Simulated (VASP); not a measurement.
# Si in VASP: notebook, part 3 of 3

VASP 6.6.1.

## 4. Single point, PBE+D3(BJ)

This run uses another cell than the first one.

The input, INCAR:

```
PREC     = Accurate       # precision mode
ENCUT    = 400            # plane-wave cutoff, eV
EDIFF    = 1E-6           # SCF threshold, eV
ISMEAR   = 0              # smearing method
SIGMA    = 0.1            # smearing width, eV
LREAL    = False          # projectors in reciprocal space
LASPH    = True           # aspherical terms in the spheres
NELM     = 120            # most SCF steps
ALGO     = Normal         # electronic algorithm
ISIF     = 2              # what is computed and relaxed
LWAVE    = False          # write WAVECAR
LCHARG   = False          # write CHGCAR
LDIPOL   = True         
IDIPOL   = 3            
DIPOL    = 0.5 0.5 0.500
GGA      = PE             # functional
IVDW     = 12             # dispersion correction
NBANDS   = 11             # bands
GGA_COMPAT= False        
NELMDL   = -8
```

The input, KPOINTS:

```
regular mesh
0
Gamma
  15 15 1
```

The input, POSCAR:

```
Si
1.0
    3.9780000000      0.0000000000      0.0000000000
   -1.9890000000      3.4450490563      0.0000000000
    0.0000000000      0.0000000000     28.0000000000
Si
2
Direct
    0.3333333333      0.6666666667      0.5000000000
    0.6666666667      0.3333333333      0.5000000000
```

Potentials or basis: VASP PAW PBE potentials, release 64 (Si).

Launch:

```
> cat potpaw_PBE.64/Si/POTCAR > POTCAR
> mpirun -np 1 vasp_std > vasp.out
```

OUTCAR:

```text
PREC = Accurate
   ENCUT = 400
   EDIFF = 1E-6
   ISMEAR = 0
   LREAL = False
   LASPH = True
   NELM = 120
   ISIF = 2
   GGA = PE
   IVDW = 12
   NELMDL = -8
 IVDW          = 12

 ion  position               nearest neighbor table
   1  0.333  0.667  0.500-   2 2.30   2 2.30   2 2.30
   2  0.667  0.333  0.500-   1 2.30   1 2.30   1 2.30

  LATTYP: Found a hexagonal cell.
 ALAT       =     3.9780000000
 C/A-ratio  =     7.0387129211

  Lattice vectors:

 A1 = (   3.9780000000,   0.0000000000,   0.0000000000)
 A2 = (  -1.9890000000,   3.4450490563,   0.0000000000)
 A3 = (   0.0000000000,   0.0000000000,  28.0000000000)

Analysis of symmetry for initial positions (statically):
=====================================================================
 Subroutine PRICEL returns:
 Original cell was already a primitive cell.

 Routine SETGRP: Setting up the symmetry group for a
 hexagonal supercell.

 Subroutine GETGRP returns: Found 24 space group operations
 (whereof 24 operations were pure point group operations)
 out of a pool of 24 trial point group operations.

The static configuration has the point symmetry D_6h.

Analysis of symmetry for dynamics (positions and initial velocities):
=====================================================================
 Subroutine PRICEL returns:
 Original cell was already a primitive cell.

 Routine SETGRP: Setting up the symmetry group for a
 hexagonal supercell.

 Subroutine GETGRP returns: Found 24 space group operations
 (whereof 24 operations were pure point group operations)
 out of a pool of 24 trial point group operations.

The dynamic configuration has the point symmetry D_6h.

 Subroutine INISYM returns: Found 24 space group operations
 (whereof 24 operations are pure point group operations),
 and found     1 'primitive' translations

----------------------------------------------------------------------------------------

                                     Primitive cell

  volume of cell :     383.7233

  direct lattice vectors                    reciprocal lattice vectors
     3.978000000  0.000000000  0.000000000     0.251382604  0.145135814  0.000000000
    -1.989000000  3.445049056  0.000000000     0.000000000  0.290271629  0.000000000
     0.000000000  0.000000000 28.000000000     0.000000000  0.000000000  0.035714286

  length of vectors
     3.978000000  3.978000000 28.000000000     0.290271629  0.290271629  0.035714286

  position of ions in fractional coordinates (direct lattice)
     0.333333333  0.666666667  0.500000000
     0.666666667  0.333333333  0.500000000

  ion indices of the primitive-cell ions
   primitive index   ion index
                 1           1
                 2           2

----------------------------------------------------------------------------------------

 KPOINTS: regular mesh

Automatic generation of k-mesh.
 Grid dimensions read from file:
 generate k-points for:   15   15    1

 Generating k-lattice:

  Cartesian coordinates                     Fractional coordinates (reciprocal lattice)
     0.016758840  0.009675721  0.000000000     0.066666667  0.000000000  0.000000000
     0.000000000  0.019351442  0.000000000     0.000000000  0.066666667  0.000000000
     0.000000000  0.000000000  0.035714286     0.000000000  0.000000000  1.000000000

  Length of vectors
[... 43 lines left out ...]
   NGX,Y,Z   is equivalent  to a cutoff of  11.70, 11.70, 11.40 a.u.
   NGXF,Y,Z  is equivalent  to a cutoff of  23.40, 23.40, 22.80 a.u.
 SYSTEM =  unknown system
   PREC   = accura    normal or accurate (medium, high low for compatibility)
   ISTART =      0    job   : 0-new  1-cont  2-samecut
   ICHARG =      2    charge: 1-file 2-atom 10-const
   ISPIN  =      1    spin polarized calculation?
   LNONCOLLINEAR =      F non collinear calculations
   LSORBIT =      F    spin-orbit coupling
   LASPH  =      T    aspherical Exc in radial PAW
   ENCUT  =  400.0 eV  29.40 Ry    5.42 a.u.   6.49  6.49 45.66*2*pi/ulx,y,z
   NELM   =    120;   NELMIN=  2; NELMDL= -8     # of ELM steps
   EDIFF  = 0.1E-05   stopping-criterion for ELM
   LREAL  =      F    real-space projection
   EDIFFG = 0.1E-04   stopping-criterion for IOM
   NSW    =      0    number of steps for IOM
   IBRION =     -1    ionic relax: 0-MD 1-quasi-New 2-CG
   NFREE  =      0    steps in history (QN), initial steepest desc. (CG)
   ISIF   =      2    stress and relaxation
   ISYM   =      2    0-nonsym 1-usesym 2-fastsym
   POTIM  = 0.5000    time-step for ionic-motion
   TEBEG  =    0.0;   TEEND  =   0.0 temperature during run
   PSTRESS=    0.0 pullay stress
   NELECT =       8.0000    total number of electrons
   NUPDOWN=      -1.0000    fix difference up-down
   EMIN   =  10.00;   EMAX   =-10.00  energy-range for DOS
   EFERMI =   0.00;   METHOD = LEGACY
   ISMEAR =     0;   SIGMA  =   0.10  broadening in eV -4-tet -1-fermi 0-gaus
   EFERMI_NEDOS =   21; number of points for ismear=-14 and -15
   IALGO  =     38    algorithm
   IMIX   =      4    mixing-type and parameters
     AMIX     =   0.40;   BMIX     =  1.00
     AMIX_MAG =   1.60;   BMIX_MAG =  1.00
  volume/ion in A,a.u.               =     191.86      1294.75
  Fermi-wavevector in a.u.,A,eV,Ry     =   0.450573  0.851460  2.762204  0.203016
  Thomas-Fermi vector in A             =   1.431320
   LORBIT       =      0    0 simple, 1 ext, 2 COOP (PROOUT), +10 PAW based schemes
   GGA     = PE    functional components
   LHFCALC =     F    Hartree Fock is set to
   AEXX    =    0.0000 exact exchange contribution
   IVDW    =    12    specifies the selected vdW correction
   LEPSILON=     F    determine dielectric tensor
   LRPA    =     F    only Hartree local field effects (RPA)
 non-spin polarized calculation
 Gauss-broadening in eV      SIGMA  =   0.10
  energy-cutoff  :      400.00
  volume of cell :      383.72
 maximum number of plane-waves:      7063
 NGX is ok and might be reduce to    28

 number of electron       8.0000001 magnetization

 dipolmoment           0.000000      0.000000      0.000000 electrons x Angstroem

 Free energy of the ion-electron system (eV)
  ---------------------------------------------------
  ext. energy  EPLUGINS =         0.00000000
  ---------------------------------------------------
  free energy    TOTEN  =        -9.49400689 eV

  energy without entropy =       -9.49300389  energy(sigma->0) =       -9.49350539

 E-fermi :  -3.4658     XC(G=0):  -1.5133

 val. band max:       -3.4657709276   @ k =   0.3333   0.3333   0.0000
 cond. band min:      -3.4657709245   @ k =   0.3333   0.3333   0.0000
 fundamental gap:      0.0000000031
 Fermi energy:        -3.4657709267

 k-point     1 :       0.0000    0.0000    0.0000
  band No.  band energies     occupation
      1     -14.6152      2.00000
      2      -6.3991      2.00000
      3      -5.3241      2.00000
      4      -5.3241      2.00000
      5      -2.7174      0.00000
      6      -0.9967      0.00000
      7      -0.9967      0.00000
      8      -0.2974      0.00000
      9       0.8960      0.00000
     10       1.1689      0.00000
     11       1.5939      0.00000
[... 309 lines left out ...]
 k-point    24 :       0.4000    0.2000    0.0000
  band No.  band energies     occupation
      1     -12.2095      2.00000
      2     -11.0468      2.00000
      3      -7.7252      2.00000
      4      -4.0651      2.00000
      5      -2.9323      0.00000
      6      -0.7589      0.00000
      7       1.1982      0.00000
      8       2.4268      0.00000
      9       2.7092      0.00000
     10       3.7811      0.00000
     11       3.9829      0.00000

 [... further k-points ...]

------------------------ aborting loop because EDIFF is reached ----------------------------------------

 vacuum level on the upper side and lower side of the slab       (xc-potential included)        -0.010        -0.010

 Edisp (eV)   -0.35582

 E8    (eV) :    -0.1579

  FORCE on cell =-STRESS in cart. coord.  units (eV):
  Direction    XX          YY          ZZ          XY          YZ          ZX
  --------------------------------------------------------------------------------------
  -------------------------------------------------------------------------------------
  Total      -2.16252    -2.16252    -0.00379     0.00000     0.00000     0.00000
  in kB      -9.02928    -9.02928    -0.01584     0.00000     0.00000     0.00000
  external pressure =       -6.02 kB  Pullay stress =        0.00 kB

 VOLUME and BASIS-vectors are now :
 -----------------------------------------------------------------------------
  energy-cutoff  :      400.00
  volume of cell :      383.72
      direct lattice vectors                 reciprocal lattice vectors
     3.978000000  0.000000000  0.000000000     0.251382604  0.145135814  0.000000000
    -1.989000000  3.445049056  0.000000000     0.000000000  0.290271629  0.000000000
     0.000000000  0.000000000 28.000000000     0.000000000  0.000000000  0.035714286

 POSITION                                       TOTAL-FORCE (eV/Angst)
 -----------------------------------------------------------------------------------
     -0.00000      2.29670     14.00000         0.000000     -0.000000     -0.000000
      1.98900      1.14835     14.00000        -0.000000      0.000000      0.000000
 -----------------------------------------------------------------------------------
    total drift:                               -0.000000     -0.000000     -0.000000

  FREE ENERGIE OF THE ION-ELECTRON SYSTEM (eV)
  ---------------------------------------------------
  free  energy   TOTEN  =        -9.8498272729 eV

  energy  without entropy=       -9.8488242691  energy(sigma->0) =       -9.84932577

 vacuum level on the upper side and lower side of the slab         1.138         1.138
```

It took 2.1 min on 1 thread of Intel Xeon 8481C, shared host; peak memory 0.41 GiB.

What came out:

```
Free energy                : -9.8498 eV
Band gap on the k mesh     : zero (filled and empty bands touch)
Dispersion energy per atom : -0.178 eV
```

Levels at points of the mesh, in eV from the Fermi level:
```csv
k point,band 2,band 3,band 4,band 5,band 6,band 7
"(0.00, 0.00, 0.00)",-2.93,-1.86,-1.86,0.75,2.47,2.47
```

## 5. Single point, PBE+D3(BJ)

This run uses another cell than the first one.

The input, INCAR:

```
PREC = Accurate ; ENCUT = 400
EDIFF = 1E-6 ; ISMEAR = 0
SIGMA = 0.1 ; LREAL = F
LASPH = T ; NELM = 120
ALGO = Normal ; ISIF = 2
LWAVE = F ; LCHARG = F
LDIPOL = T ; IDIPOL = 3
DIPOL = 0.5 0.5 0.500 ; GGA = PE
IVDW = 12 ; NBANDS = 11
GGA_COMPAT = F ; NELMDL = -8
```

KPOINTS is that of step 4.

The input, POSCAR:

```
Si
1.0
    3.6690000000      0.0000000000      0.0000000000
   -1.8345000000      3.1774472065      0.0000000000
    0.0000000000      0.0000000000     28.0000000000
Si
2
Direct
    0.3333333333      0.6666666667      0.5000000000
    0.6666666667      0.3333333333      0.5000000000
```

Launch:

```
> cat potpaw_PBE.64/Si/POTCAR > POTCAR
> mpirun -np 1 vasp_std > vasp.out
```

Run time: 90 s. Hardware: 1 thread of Intel Xeon 8481C, shared host; peak memory 0.33 GiB.

It converged, with:

```yaml
Free_energy: -9.5237 eV
Band_gap_on_the_k_mesh: zero (filled and empty bands touch)
Dispersion_energy_per_atom: -0.209 eV
```

Levels at points of the mesh, in eV from the Fermi level:
```tsv
k point	band 2	band 3	band 4	band 5	band 6	band 7
(0.00, 0.00, 0.00)	-3.60	-1.60	-1.60	2.83	2.83	2.88
```

## 6. Summary

| cell | gap on the mesh (eV) |
| --- | --- |
| a = 3.916, b = 3.916, c = 28.000 Å, angles 90.0, 90.0, 120.0°, 2 atoms | none |
| a = 3.730, b = 3.730, c = 28.000 Å, angles 90.0, 90.0, 120.0°, 2 atoms | none |
| a = 3.978, b = 3.978, c = 28.000 Å, angles 90.0, 90.0, 120.0°, 2 atoms | none |
| a = 3.669, b = 3.669, c = 28.000 Å, angles 90.0, 90.0, 120.0°, 2 atoms | none |

Alike in all rows: task single point; level PBE+D3(BJ); potentials or basis VASP PAW PBE potentials, release 64 (Si); no spin polarisation; k mesh 15 × 15 × 1; cutoff (eV) 400; smearing gaussian 0.1 eV.

Total energies depend on the potentials used, so only differences within one code and one set of settings carry meaning.
